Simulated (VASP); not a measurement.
# Hf8HO16 (a cell with a defect) in VASP: notebook

Runs on Hf8HO16 (a cell with a defect). Level: PBE. Tasks: single point.

Program: VASP 6.6.1. These are calculated values, not measurements. Logs are shortened: lines on timing, memory, paths and dates and some standing lists are left out, and cuts for length are marked.

### Step 1. The cell of the first run

The cell holds a defect, 25 atoms: a = 7.471 Å, b = 6.784 Å, c = 7.336 Å, α = 63.75°, β = 65.72°, γ = 61.72°.

### Step 2. Single point, PBE

INCAR reads:

```
SYSTEM = Hf8HO16
PREC = Accurate
ENCUT = 520
EDIFF = 1E-6
ISMEAR = -1
SIGMA = 0.01
LREAL = .False.
LASPH = .True.
NELM = 120
ALGO = Normal
ISIF = 2
LWAVE = .False.
LCHARG = .False.
GGA = PE
NELECT = 178.0
NBANDS = 106
GGA_COMPAT = .False.
```

KPOINTS reads:

```
Automatic mesh
0
Gamma
  1 1 1
  0.25 0.25 0.25
```

POSCAR reads:

```
Hf8HO16
1.0
   -0.8929106200      5.2124939800      5.2775973300
    4.2687115500      0.0000000000      5.2725637200
    5.1616221700      5.2124939800     -0.0050336100
Hf O H
8 16 1
Direct
    0.4452268479      0.2707420626      0.0013509341
    0.9534610380      0.7765519982      0.5018904750
    0.0047286477      0.7767785231      0.9474627637
    0.5093786364      0.2810999109      0.4415366105
    0.0503706551      0.2366985672      0.4919557266
    0.5616811100      0.7354445534      0.9786211006
    0.4920499167      0.7263335929      0.5488063453
    1.0005828082      0.1938473363      0.0720336824
    0.1257481485      0.8479518266      0.6218460002
    0.6270444098      0.3458213890      0.1079170146
    0.1118611349      0.4103148710      0.1363494155
    0.6097152557      0.9193693010      0.6267523594
    0.3641584440      0.6614860577      0.8910148042
    0.8361929556      0.1898236006      0.4022439663
    0.3877490643      0.0862511233      0.3631529061
    0.8936149556      0.5806098554      0.8708189287
    0.3217630141      0.0565901601     -0.0183071241
    0.8013275283      0.5342994305      0.5417218885
    0.0359878145      0.1244881530      0.8077528242
    0.5338726897      0.6410184882      0.2934090331
    0.1952954658      0.4731517936      0.4547054767
    0.6979446878      0.9758830593      0.9449748115
    0.4537197548      0.3956600932      0.6868269821
    0.9177284831      0.8886961412      0.2007355425
    0.1475660939      0.9296261535      0.2905575775
```

Potentials or basis: VASP PAW PBE potentials, release 64 (Hf_pv, O, H).

Command:

```sh
> cat potpaw_PBE.64/Hf_pv/POTCAR potpaw_PBE.64/O/POTCAR potpaw_PBE.64/H/POTCAR > POTCAR
> mpirun -np 1 vasp_std > vasp.out
```

OUTCAR:

```text
SYSTEM = Hf8HO16
   PREC = Accurate
   ENCUT = 520
   EDIFF = 1E-6
   ISMEAR = -1
   LREAL = .False.
   LASPH = .True.
   NELM = 120
   ISIF = 2
   GGA = PE
   NELECT = 178.0

 ion  position               nearest neighbor table
   1  0.445  0.271  0.001-  23 2.06  22 2.06  17 2.13  10 2.14  11 2.16  13 2.24  15 2.33   6 3.38
                             8 3.40   7 3.42   3 3.45   4 3.49   6 3.57   5 3.59
   2  0.953  0.777  0.502-  25 1.93  21 2.05  24 2.08   9 2.14  12 2.21  18 2.27  14 2.36  16 2.38
                             8 3.20   5 3.41   3 3.44   4 3.47   7 3.49   5 3.49   6 3.52
   3  0.005  0.777  0.947-  22 2.04  24 2.06   9 2.09  11 2.17  19 2.20  16 2.21  13 2.32   8 3.32
                             6 3.36   2 3.44   5 3.44   1 3.45   7 3.59   8 3.66
   4  0.509  0.281  0.442-  21 2.06  23 2.08  14 2.14  12 2.14  10 2.15  20 2.26  15 2.27   7 3.38
                             5 3.44   6 3.46   2 3.47   1 3.49   8 3.51   7 3.54
   5  0.050  0.237  0.492-  18 2.05  19 2.07  14 2.15  15 2.18  21 2.20   9 2.23  11 2.28   8 3.40
                             2 3.41   4 3.44   3 3.44   7 3.48   2 3.49   1 3.59
   6  0.562  0.735  0.979-  20 2.05  17 2.07  16 2.13  13 2.15  22 2.18  10 2.25  12 2.27   3 3.36
                             1 3.38   7 3.43   4 3.46   2 3.52   1 3.57   8 3.60   8 3.86
   7  0.492  0.726  0.549-  18 2.04  20 2.06  23 2.12  15 2.13  13 2.20  12 2.23   9 2.35   4 3.38
                             1 3.42   6 3.43   5 3.48   2 3.49   4 3.54   3 3.59
   8  0.001  0.194  0.072-  25 2.01  17 2.05  19 2.08  24 2.14  14 2.21  11 2.27  16 2.29  10 2.41
                             2 3.20   3 3.32   5 3.40   1 3.40   4 3.51   6 3.60   3 3.66   6 3.86
   9  0.126  0.848  0.622-   3 2.09   2 2.14   5 2.23   7 2.35
  10  0.627  0.346  0.108-   1 2.14   4 2.15   6 2.25   8 2.41
  11  0.112  0.410  0.136-   1 2.16   3 2.17   8 2.27   5 2.28
  12  0.610  0.919  0.627-   4 2.14   2 2.21   7 2.23   6 2.27
  13  0.364  0.661  0.891-   6 2.15   7 2.20   1 2.24   3 2.32
  14  0.836  0.190  0.402-   4 2.14   5 2.15   8 2.21   2 2.36
  15  0.388  0.086  0.363-   7 2.13   5 2.18   4 2.27   1 2.33
  16  0.894  0.581  0.871-   6 2.13   3 2.21   8 2.29   2 2.38
  17  0.322  0.057  0.982-   8 2.05   6 2.07   1 2.13
  18  0.801  0.534  0.542-   7 2.04   5 2.05   2 2.27
  19  0.036  0.124  0.808-   5 2.07   8 2.08   3 2.20
  20  0.534  0.641  0.293-   6 2.05   7 2.06   4 2.26
  21  0.195  0.473  0.455-   2 2.05   4 2.06   5 2.20
  22  0.698  0.976  0.945-   3 2.04   1 2.06   6 2.18
  23  0.454  0.396  0.687-   1 2.06   4 2.08   7 2.12
  24  0.918  0.889  0.201-   3 2.06   2 2.08   8 2.14
  25  0.148  0.930  0.291-   2 1.93   8 2.01

  LATTYP: Found a base centered monoclinic cell.
 ALAT       =    10.3232492488
 B/A-ratio  =     1.0098552993
 C/A-ratio  =     0.6571515129
 COS(beta)  =    -0.6284796796

  Lattice vectors:

 A1 = (  -5.1616221700,   5.2124939800,   0.0050336100)
 A2 = (  -5.1616221700,  -5.2124939800,   0.0050336100)
 A3 = (   4.2687115500,   0.0000000000,   5.2725637200)

Analysis of symmetry for initial positions (statically):
=====================================================================
 Subroutine PRICEL returns:
 Original cell was already a primitive cell.

 Routine SETGRP: Setting up the symmetry group for a
 base centered monoclinic supercell.

 Subroutine GETGRP returns: Found  1 space group operations
 (whereof  1 operations were pure point group operations)
 out of a pool of  4 trial point group operations.

The static configuration has the point symmetry C_1 .

Analysis of symmetry for dynamics (positions and initial velocities):
=====================================================================
 Subroutine PRICEL returns:
 Original cell was already a primitive cell.

 Routine SETGRP: Setting up the symmetry group for a
 base centered monoclinic supercell.

 Subroutine GETGRP returns: Found  1 space group operations
 (whereof  1 operations were pure point group operations)
 out of a pool of  4 trial point group operations.

The dynamic configuration has the point symmetry C_1 .

 Subroutine INISYM returns: Found  1 space group operations
 (whereof  1 operations are pure point group operations),
 and found     1 'primitive' translations

----------------------------------------------------------------------------------------

                                     Primitive cell

  volume of cell :     283.9399

  direct lattice vectors                    reciprocal lattice vectors
    -0.892910620  5.212493980  5.277597330    -0.096792351  0.095923372  0.078363895
     4.268711550  0.000000000  5.272563720     0.096977163 -0.095923372  0.111147536
     5.161622170  5.212493980 -0.005033610     0.096792351  0.095923372 -0.078363895

  length of vectors
     7.471306207  6.783938862  7.335697803     0.157197177  0.175953511  0.157197177

  position of ions in fractional coordinates (direct lattice)
     0.445226848  0.270742063  0.001350934
     0.953461038  0.776551998  0.501890475
     0.004728648  0.776778523  0.947462764
     0.509378636  0.281099911  0.441536611
     0.050370655  0.236698567  0.491955727
     0.561681110  0.735444553  0.978621101
[... 17 lines left out ...]
     0.917728483  0.888696141  0.200735542
     0.147566094  0.929626154  0.290557578

  ion indices of the primitive-cell ions
   primitive index   ion index
                 1           1
                 2           2
                 3           3
                 4           4
                 5           5
                 6           6
[... 17 lines left out ...]
                24          24
                25          25

----------------------------------------------------------------------------------------

 KPOINTS: Automatic mesh

Automatic generation of k-mesh.
 Grid dimensions read from file:
 generate k-points for:    1    1    1

 Generating k-lattice:

  Cartesian coordinates                     Fractional coordinates (reciprocal lattice)
    -0.096792351  0.095923372  0.078363895     1.000000000  0.000000000  0.000000000
     0.096977163 -0.095923372  0.111147536     0.000000000  1.000000000 -0.000000000
     0.096792351  0.095923372 -0.078363895     0.000000000 -0.000000000  1.000000000

  Length of vectors
     0.157197177  0.175953511  0.157197177

  Shift w.r.t. Gamma in fractional coordinates (k-lattice)
     0.250000000  0.250000000  0.250000000

 Subroutine IBZKPT returns following result:
 ===========================================

 Found      2 irreducible k-points:

 Following reciprocal coordinates:
            Coordinates               Weight
  0.250000  0.250000  0.250000      2.000000
 -0.000000 -0.250000 -0.000000      2.000000
   k-points           NKPTS =      2   k-points in BZ     NKDIM =      2   number of bands    NBANDS=    106
   number of dos      NEDOS =    301   number of ions     NIONS =     25
   total plane-waves  NPLWV = 156800
   dimension x,y,z NGX =    56 NGY =   50 NGZ =   56
   dimension x,y,z NGXF=   112 NGYF=  100 NGZF=  112
   ions per type =               8  16   1
   NGX,Y,Z   is equivalent  to a cutoff of  12.46, 12.25, 12.69 a.u.
   NGXF,Y,Z  is equivalent  to a cutoff of  24.92, 24.51, 25.38 a.u.
 SYSTEM =  Hf8HO16
   PREC   = accura    normal or accurate (medium, high low for compatibility)
   ISTART =      0    job   : 0-new  1-cont  2-samecut
   ICHARG =      2    charge: 1-file 2-atom 10-const
   ISPIN  =      1    spin polarized calculation?
   LNONCOLLINEAR =      F non collinear calculations
   LSORBIT =      F    spin-orbit coupling
   LASPH  =      T    aspherical Exc in radial PAW
   ENCUT  =  520.0 eV  38.22 Ry    6.18 a.u.  13.89 12.61 13.64*2*pi/ulx,y,z
   NELM   =    120;   NELMIN=  2; NELMDL= -5     # of ELM steps
   EDIFF  = 0.1E-05   stopping-criterion for ELM
   LREAL  =      F    real-space projection
   EDIFFG = 0.1E-04   stopping-criterion for IOM
   NSW    =      0    number of steps for IOM
   IBRION =     -1    ionic relax: 0-MD 1-quasi-New 2-CG
   NFREE  =      0    steps in history (QN), initial steepest desc. (CG)
   ISIF   =      2    stress and relaxation
   ISYM   =      2    0-nonsym 1-usesym 2-fastsym
   POTIM  = 0.5000    time-step for ionic-motion
   TEBEG  =    0.0;   TEEND  =   0.0 temperature during run
   PSTRESS=    0.0 pullay stress
   NELECT =     178.0000    total number of electrons
   NUPDOWN=      -1.0000    fix difference up-down
   EMIN   =  10.00;   EMAX   =-10.00  energy-range for DOS
   EFERMI =   0.00;   METHOD = LEGACY
   ISMEAR =    -1;   SIGMA  =   0.01  broadening in eV -4-tet -1-fermi 0-gaus
   EFERMI_NEDOS =   21; number of points for ismear=-14 and -15
   IALGO  =     38    algorithm
   IMIX   =      4    mixing-type and parameters
     AMIX     =   0.40;   BMIX     =  1.00
     AMIX_MAG =   1.60;   BMIX_MAG =  1.00
  volume/ion in A,a.u.               =      11.36        76.64
  Fermi-wavevector in a.u.,A,eV,Ry     =   1.401112  2.647717 26.709781  1.963114
  Thomas-Fermi vector in A             =   2.524005
   LORBIT       =      0    0 simple, 1 ext, 2 COOP (PROOUT), +10 PAW based schemes
   GGA     = PE    functional components
   LHFCALC =     F    Hartree Fock is set to
   AEXX    =    0.0000 exact exchange contribution
   IVDW    =     0    specifies the selected vdW correction
   LEPSILON=     F    determine dielectric tensor
   LRPA    =     F    only Hartree local field effects (RPA)
 non-spin polarized calculation
  energy-cutoff  :      520.00
  volume of cell :      283.94
 maximum number of plane-waves:      7636
 NGX is ok and might be reduce to    56
   NGX = 27   NGY = 25   NGZ = 27

 number of electron     177.9999994 magnetization

 Free energy of the ion-electron system (eV)
  ---------------------------------------------------
  ext. energy  EPLUGINS =         0.00000000
  ---------------------------------------------------
  free energy    TOTEN  =      -240.32906538 eV

  energy without entropy =     -240.32906538  energy(sigma->0) =     -240.32906538

 E-fermi :   4.1633     XC(G=0): -11.4178

 val. band max:        3.8434115920   @ k =   0.2500   0.2500   0.2500
 cond. band min:       7.3615181053   @ k =  -0.0000  -0.2500  -0.0000
 fundamental gap:      3.5181065133
 Fermi energy:         4.1633206061

 k-point     1 :       0.2500    0.2500    0.2500
  band No.  band energies     occupation
      1     -26.6785      2.00000
      2     -26.6610      2.00000
      3     -26.6335      2.00000
      4     -26.6192      2.00000
      5     -26.5939      2.00000
      6     -26.5860      2.00000
[... 93 lines left out ...]
    100       8.7143      0.00000
    101       8.8822      0.00000

 k-point     2 :      -0.0000   -0.2500   -0.0000
  band No.  band energies     occupation
      1     -26.6678      2.00000
      2     -26.6598      2.00000
      3     -26.6351      2.00000
      4     -26.6235      2.00000
      5     -26.6057      2.00000
      6     -26.5861      2.00000
[... 93 lines left out ...]
    100       8.7287      0.00000
    101       8.9479      0.00000
 [bands above 101 left out]

------------------------ aborting loop because EDIFF is reached ----------------------------------------

  FORCE on cell =-STRESS in cart. coord.  units (eV):
  Direction    XX          YY          ZZ          XY          YZ          ZX
  --------------------------------------------------------------------------------------
  -------------------------------------------------------------------------------------
  Total        5.2005644      6.9645016      0.8356931      0.0503751      2.7520639     -1.9392392
  in kB       29.3450397     39.2983452      4.7155357      0.2842496     15.5289731    -10.9424762
  external PRESSURE =      24.4529736 kB  Pullay stress =       0.0000000 kB

 VOLUME and BASIS-vectors are now :
 -----------------------------------------------------------------------------
  energy-cutoff  :      520.00
  volume of cell :      283.94
      direct lattice vectors                 reciprocal lattice vectors
    -0.892910620  5.212493980  5.277597330    -0.096792351  0.095923372  0.078363895
     4.268711550  0.000000000  5.272563720     0.096977163 -0.095923372  0.111147536
     5.161622170  5.212493980 -0.005033610     0.096792351  0.095923372 -0.078363895

 POSITION                                       TOTAL-FORCE (eV/Angst)
 -----------------------------------------------------------------------------------
      0.76515      2.32778      3.77723        -0.028002     -0.100314      0.039419
      5.05409      7.58601      9.12388        -0.112192     -0.134762     -0.013904
      8.20207      4.96329      4.11580         0.088693     -0.081879      0.054204
      3.02415      4.95664      4.16819        -0.000734      0.037700      0.196203
      3.50471      2.82687      1.51137         0.063201      0.067518     -0.017762
      7.68914      8.02882      6.83708         0.109877      0.080915      0.035816
[... 17 lines left out ...]
      4.01026      5.82999      9.52810        -0.151270      0.261579      0.058525
      5.33629      2.28372      5.67884         0.049655     -0.001997     -0.027509
 -----------------------------------------------------------------------------------
    total drift:                               -0.000364     -0.000816     -0.000836

  FREE ENERGIE OF THE ION-ELECTRON SYSTEM (eV)
  ---------------------------------------------------
  free  energy   TOTEN  =      -240.3290653815 eV

  energy  without entropy=     -240.3290653815  energy(sigma->0) =     -240.32906538
```

Wall time 2.8 min (1 thread of Intel Xeon 8481C, shared host); peak memory 0.41 GiB.

What came out:

```
Free energy   : -240.3291 eV
Largest force : 0.308 eV/Å
```

Forces on the atoms (eV/Å):
```
Hf  -0.028 -0.100  0.039
Hf  -0.112 -0.135 -0.014
Hf   0.089 -0.082  0.054
Hf  -0.001  0.038  0.196
Hf   0.063  0.068 -0.018
Hf   0.110  0.081  0.036
Hf  -0.039 -0.055 -0.149
Hf  -0.065 -0.046 -0.024
O    0.019 -0.019  0.001
O    0.093 -0.036 -0.027
O   -0.048  0.031 -0.034
O   -0.076  0.011  0.005
O   -0.046  0.043  0.045
O    0.012  0.011 -0.012
O    0.076  0.026 -0.016
O    0.108 -0.003  0.010
O    0.010  0.078 -0.035
O    0.018  0.037  0.049
O    0.000 -0.110  0.035
O   -0.006 -0.075  0.047
O   -0.028 -0.087 -0.138
O   -0.007 -0.033 -0.090
O   -0.042  0.098  0.008
O   -0.151  0.262  0.059
H    0.050 -0.002 -0.028
```

Caveat: the k points lie up to 0.55 Å⁻¹ apart; the cell carries a net charge on a neutralising background, which shifts energy and pressure; the cell is charged against a uniform background, so pressure and absolute levels hang on convention; spin-orbit coupling is left out, which moves the levels of the heavy elements.

### Step 3. Single point, PBE

INCAR reads:

```
ALGO     = Normal         # electronic algorithm
EDIFF    = 1E-6           # SCF threshold, eV
ENCUT    = 520            # plane-wave cutoff, eV
GGA      = PE             # functional
GGA_COMPAT= False        
ISIF     = 2              # what is computed and relaxed
ISMEAR   = -1             # smearing method
LASPH    = True           # aspherical terms in the spheres
LCHARG   = False          # write CHGCAR
LREAL    = False          # projectors in reciprocal space
LWAVE    = False          # write WAVECAR
NBANDS   = 106            # bands
NELECT   = 178.0        
NELM     = 120            # most SCF steps
PREC     = Accurate       # precision mode
SIGMA    = 0.01           # smearing width, eV
```

KPOINTS is that of step 2.

POSCAR reads:

```
Hf8HO16
1.0
   -0.8929106200      5.2124939800      5.2775973300
    4.2687115500      0.0000000000      5.2725637200
    5.1616221700      5.2124939800     -0.0050336100
Hf O H
8 16 1
Direct
    0.4442171157      0.2722421598      0.0038140971
    0.9328968476      0.7736613410      0.5172490958
    0.0025259974      0.7826420867      0.9471272816
    0.4939357728      0.3150212036      0.4238479250
    0.0492390857      0.2382100731      0.4946462427
    0.5411601844      0.7323929397      0.9939163127
    0.4898835369      0.7323042095      0.5482454318
    0.9852648490      0.2278693052      0.0543482461
    0.1304127908      0.8473648610      0.6050171233
    0.6584828839      0.3187767101      0.0935763060
    0.1069828692      0.4227366707      0.1322187500
    0.6009529860      0.9285490305      0.6249599885
    0.3691332205      0.6610611344      0.8738167043
    0.8676398118      0.1631276940      0.3879353553
    0.3825979506      0.0986889862      0.3595611799
    0.8847108024      0.5895840059      0.8690796164
    0.2993063773      0.0356104712      0.0413253830
    0.7966399634      0.5332224012      0.5507043265
    0.0409854947      0.1132581172      0.8090768779
    0.5770163393      0.6200497749      0.2949850515
    0.1727799710      0.4524477040      0.5142358824
    0.6932284630      0.9745646899      0.9542082598
    0.4587268742      0.3844415780      0.6880635150
    0.9607337341      0.8678798105      0.2025171058
    0.3470807626      0.5790851211      0.2049634242
```

Potentials or basis: VASP PAW PBE potentials, release 64 (Hf_pv, O, H).

Command:

```sh
> cat potpaw_PBE.64/Hf_pv/POTCAR potpaw_PBE.64/O/POTCAR potpaw_PBE.64/H/POTCAR > POTCAR
> mpirun -np 1 vasp_std > vasp.out
```

Run time: 2.1 min. Hardware: 1 thread of Intel Xeon (Emerald Rapids), shared host; peak memory 0.41 GiB.

The run converged. Its results:

* Free energy: -240.3289 eV
* Largest force: 0.315 eV/Å

Forces on the atoms (eV/Å):
```
Hf  -0.061 -0.061  0.029
Hf  -0.114 -0.077 -0.047
Hf   0.038  0.047  0.147
Hf   0.064  0.040  0.034
Hf   0.032  0.109 -0.026
Hf   0.107  0.139  0.007
Hf  -0.095  0.087 -0.062
Hf   0.001 -0.049 -0.202
O    0.047 -0.049 -0.040
O   -0.004 -0.002  0.019
O   -0.061 -0.015  0.009
O   -0.115  0.001 -0.009
O   -0.021  0.008 -0.011
O   -0.093  0.039  0.030
O    0.050 -0.035  0.029
O    0.074 -0.008  0.001
O    0.031  0.081  0.142
O    0.005  0.036  0.090
O    0.036 -0.107 -0.008
O    0.165 -0.260 -0.064
O   -0.017 -0.080  0.035
O   -0.024 -0.034 -0.044
O   -0.003  0.104 -0.036
O    0.002  0.074 -0.045
H   -0.043  0.011  0.024
```

Levels at points of the mesh, in eV from the Fermi level:
| k point | band 86 | band 87 | band 88 | band 89 | band 90 | band 91 | band 92 | band 93 |
| --- | --- | --- | --- | --- | --- | --- | --- | --- |
| (0.25, 0.25, 0.25) | -1.82 | -1.79 | -1.37 | -0.35 | 3.21 | 3.40 | 3.49 | 3.74 |

Caveat: the k points lie up to 0.55 Å⁻¹ apart; the cell carries a net charge on a neutralising background, which shifts energy and pressure; the cell is charged against a uniform background, so pressure and absolute levels hang on convention; spin-orbit coupling is left out, which moves the levels of the heavy elements.

(Continued in part 2 of 2.)
